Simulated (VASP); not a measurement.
# TlCl (Pm-3m) in VASP: settings compared, part 2 of 2

VASP 6.6.1.

**3. Single point, LDA**

The input, INCAR:

```
SYSTEM = TlCl
ALGO = Normal ; EDIFF = 1E-6
ENCUT = 500 ; GGA = CA
GGA_COMPAT = .FALSE. ; ISIF = 2
ISMEAR = -1 ; LASPH = .TRUE.
LCHARG = .TRUE. ; LELF = .TRUE.
LREAL = .FALSE. ; LVHAR = .TRUE.
LWAVE = .FALSE. ; NBANDS = 17
NELM = 120 ; PREC = Accurate
SIGMA = 0.05
```

The input, KPOINTS:

```
k-points
0
G
  7 7 7
  0 0 0
```

The input, POSCAR:

```
TlCl
1.0
    3.8340000000      0.0000000000      0.0000000000
    0.0000000000      3.8340000000      0.0000000000
    0.0000000000      0.0000000000      3.8340000000
Tl Cl
1 1
Direct
    0.0000000000      0.0000000000      0.0000000000
    0.5000000000      0.5000000000      0.5000000000
```

Potentials or basis: VASP PAW LDA potentials, release 64 (Tl_d, Cl).

Command:

```
$ cat potpaw_LDA.64/Tl_d/POTCAR potpaw_LDA.64/Cl/POTCAR > POTCAR
$ mpirun -np 1 vasp_std > vasp.out
```

OUTCAR:

```text
SYSTEM = TlCl
   EDIFF = 1E-6
   ENCUT = 500
   GGA = CA
   ISIF = 2
   ISMEAR = -1
   LASPH = .TRUE.
   LREAL = .FALSE.
   NELM = 120
   PREC = Accurate

 ion  position               nearest neighbor table
   1  0.000  0.000  0.000-   2 3.32   2 3.32   2 3.32   2 3.32   2 3.32   2 3.32   2 3.32   2 3.32

   2  0.500  0.500  0.500-   1 3.32   1 3.32   1 3.32   1 3.32   1 3.32   1 3.32   1 3.32   1 3.32

  LATTYP: Found a simple cubic cell.
 ALAT       =     3.8340000000

  Lattice vectors:

 A1 = (   3.8340000000,   0.0000000000,   0.0000000000)
 A2 = (   0.0000000000,   3.8340000000,   0.0000000000)
 A3 = (   0.0000000000,   0.0000000000,   3.8340000000)

Analysis of symmetry for initial positions (statically):
=====================================================================
 Subroutine PRICEL returns:
 Original cell was already a primitive cell.

 Routine SETGRP: Setting up the symmetry group for a
 simple cubic supercell.

 Subroutine GETGRP returns: Found 48 space group operations
 (whereof 48 operations were pure point group operations)
 out of a pool of 48 trial point group operations.

The static configuration has the point symmetry O_h .

Analysis of symmetry for dynamics (positions and initial velocities):
=====================================================================
 Subroutine PRICEL returns:
 Original cell was already a primitive cell.

 Routine SETGRP: Setting up the symmetry group for a
 simple cubic supercell.

 Subroutine GETGRP returns: Found 48 space group operations
 (whereof 48 operations were pure point group operations)
 out of a pool of 48 trial point group operations.

The dynamic configuration has the point symmetry O_h .

 Subroutine INISYM returns: Found 48 space group operations
 (whereof 48 operations are pure point group operations),
 and found     1 'primitive' translations

----------------------------------------------------------------------------------------
[... 105 lines left out ...]
   IALGO  =     38    algorithm
   IMIX   =      4    mixing-type and parameters
     AMIX     =   0.40;   BMIX     =  1.00
     AMIX_MAG =   1.60;   BMIX_MAG =  1.00
  volume/ion in A,a.u.               =      28.18       190.16
  Fermi-wavevector in a.u.,A,eV,Ry     =   1.159043  2.190273 18.277790  1.343380
  Thomas-Fermi vector in A             =   2.295639
   LORBIT       =      0    0 simple, 1 ext, 2 COOP (PROOUT), +10 PAW based schemes
   GGA     = CA    functional components
   LHFCALC =     F    Hartree Fock is set to
   AEXX    =    0.0000 exact exchange contribution
   IVDW    =     0    specifies the selected vdW correction
   LEPSILON=     F    determine dielectric tensor
   LRPA    =     F    only Hartree local field effects (RPA)
 non-spin polarized calculation
  energy-cutoff  :      500.00
  volume of cell :       56.36
 maximum number of plane-waves:      1442
 NGX is ok and might be reduce to    28
   NGX = 13   NGY = 13   NGZ = 13

 number of electron      19.9999991 magnetization

 Free energy of the ion-electron system (eV)
  ---------------------------------------------------
  ext. energy  EPLUGINS =         0.00000000
  ---------------------------------------------------
  free energy    TOTEN  =        -6.94346514 eV

  energy without entropy =       -6.94346514  energy(sigma->0) =       -6.94346514

 E-fermi :   3.3830     XC(G=0):  -9.5960

 val. band max:        2.2853071439   @ k =   0.4286   0.0000   0.0000
 cond. band min:       4.6223902245   @ k =   0.4286   0.0000   0.0000
 fundamental gap:      2.3370830806
 Fermi energy:         3.3830308598

 k-point     1 :       0.0000    0.0000    0.0000
  band No.  band energies     occupation
      1     -11.2157      2.00000
      2      -7.4562      2.00000
      3      -7.4562      2.00000
      4      -7.2068      2.00000
      5      -7.2068      2.00000
      6      -7.2068      2.00000
[... 377 lines left out ...]
      4      -7.3589      2.00000
      5      -7.1469      2.00000
      6      -7.1469      2.00000
[... 9 lines left out ...]
     16      14.7199      0.00000
     17      19.5615      0.00000

------------------------ aborting loop because EDIFF is reached ----------------------------------------

  FORCE on cell =-STRESS in cart. coord.  units (eV):
  Direction    XX          YY          ZZ          XY          YZ          ZX
  --------------------------------------------------------------------------------------
  -------------------------------------------------------------------------------------
  Total       -1.1171484     -1.1171484     -1.1171484     -0.0000000     -0.0000000      0.0000000
  in kB      -31.7588758    -31.7588758    -31.7588758     -0.0000000     -0.0000000      0.0000000
  external PRESSURE =     -31.7588758 kB  Pullay stress =       0.0000000 kB

 VOLUME and BASIS-vectors are now :
 -----------------------------------------------------------------------------
  energy-cutoff  :      500.00
  volume of cell :       56.36
      direct lattice vectors                 reciprocal lattice vectors
     3.834000000  0.000000000  0.000000000     0.260824204  0.000000000  0.000000000
     0.000000000  3.834000000  0.000000000     0.000000000  0.260824204  0.000000000
     0.000000000  0.000000000  3.834000000     0.000000000  0.000000000  0.260824204

 POSITION                                       TOTAL-FORCE (eV/Angst)
 -----------------------------------------------------------------------------------
      0.00000      0.00000      0.00000         0.000000      0.000000      0.000000
      1.91700      1.91700      1.91700         0.000000      0.000000      0.000000
 -----------------------------------------------------------------------------------
    total drift:                               -0.000000      0.000000      0.000000

  FREE ENERGIE OF THE ION-ELECTRON SYSTEM (eV)
  ---------------------------------------------------
  free  energy   TOTEN  =        -6.9434651449 eV

  energy  without entropy=       -6.9434651449  energy(sigma->0) =       -6.94346514
```

stdout:

```text
POSCAR found type information on POSCAR TlCl
 POSCAR found :  2 types and       2 ions
 scaLAPACK will be used
 LDA part: xc-table for (Slater(with rela. corr.)+CA(PZ))
 , standard interpolation
 POSCAR, INCAR and KPOINTS ok, starting setup
 FFT: planning ... GRIDC
 FFT: planning ... GRID_SOFT
 FFT: planning ... GRID
 WAVECAR not read
 entering main loop
```

It took 6 s on 1 thread of Intel Xeon 6975P-C (Granite Rapids), shared host; peak memory 0.15 GiB.

What came out:

```yaml
Free_energy: -6.9435 eV
Pressure: -3.2 GPa
Band_gap_on_the_k_mesh: 2.34 eV, direct
```

Caveat: spin-orbit coupling is left out, which moves the levels of the heavy elements. LDA gaps usually lie below the measured ones, often by a third to a half.
